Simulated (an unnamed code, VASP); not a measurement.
## One calculation of P, two programs

INCAR

```
ALGO = Normal
EDIFF = 1E-6
EDIFFG = -0.04
ENCUT = 600
GGA = PE
IBRION = 2
ISIF = 3
ISMEAR = 0
LASPH = T
LCHARG = F
LREAL = F
LWAVE = F
NELM = 60
NSW = 90
PREC = Accurate
SIGMA = 0.1
```

File KPOINTS:

```
k-points
0
Gamma
  8 8 6
```

File POSCAR:

```
P
1.0
    2.3845623892      0.0000000000      0.0000000000
    0.0000000000      2.3845623892      0.0000000000
    0.0000000000      0.0000000000      2.5809592120
P
1
Direct
    0.0000000000      0.0000000000      0.5000000000
```

Input for the unnamed code:

```yaml
crystal:
  lattice:
    - [2.3845623892, 0.0, 0.0]
    - [0.0, 2.3845623892, 0.0]
    - [0.0, 0.0, 2.580959212]
  atoms:
    - { symbol: P, position: [0.0, 0.0, 0.5] }
basis:
  ecutwfc: 420
kpoints:
  mp_grid: { grid: [8, 8, 6] }
hamiltonian:
  xc: pbe
scf:
  occupations: { method: gaussian, width: 0.1 }
  lower_state_search: "off"
output:
  forces: true
  stress: true
  eigenvalues: true
relax:
  adjacent_minimum: "off"
  f_tol: 0.04
  max_steps: 70
  cell: { stress_tol: 0.4 }
```

Alike in both runs: task relaxation of cell and atoms; functional PBE; k mesh 8 × 8 × 6; occupations gaussian, width 0.1 eV; no spin polarisation.

|  | VASP | unnamed code |
| --- | --- | --- |
| version | VASP 6.6.1 | unnamed code |
| potentials or method | VASP PAW PBE potentials, release 64 (P) | scalar-relativistic, plane waves, PAW |
| plane-wave cutoff (eV) | 600 | 420 |
| valence electrons in the cell | 5 | 5 |

```csv
,VASP,unnamed code,unnamed code less VASP
"gap on the k mesh at the Fermi level, each at its own relaxed structure (eV)",none,none,-
relaxed volume (Å³/atom),14.77,14.80,+0.027
relaxed length of the cell vector where the two differ most in proportion (Å),2.498,2.500,+0.0016
```

A gap of «none» marks a metal or a gap that the smearing closes.

The k mesh is coarse, so the values compare programs but aren't converged.

How long it took:

|  | unnamed code | VASP |
| --- | --- | --- |
| wall time | 5.8 s | not given |
| run on | 1 thread | 1 core |
| processor | Intel Xeon Platinum 8375C (Ice Lake) | AMD EPYC 9R45 (Zen 5) |
| launch command | `dft run input.yaml --threads 1 --pin off --max-ram 2048MiB --backend cpu --events-out ev --progress --plain --runs-dir out` | `mpirun -np 1 vasp_std > vasp.out` |

Each run was timed once on a shared host, so it is rough. The unnamed code's time covers its whole relaxation, of 9 steps. The unnamed code was a development build. These times show the scale of the cost.
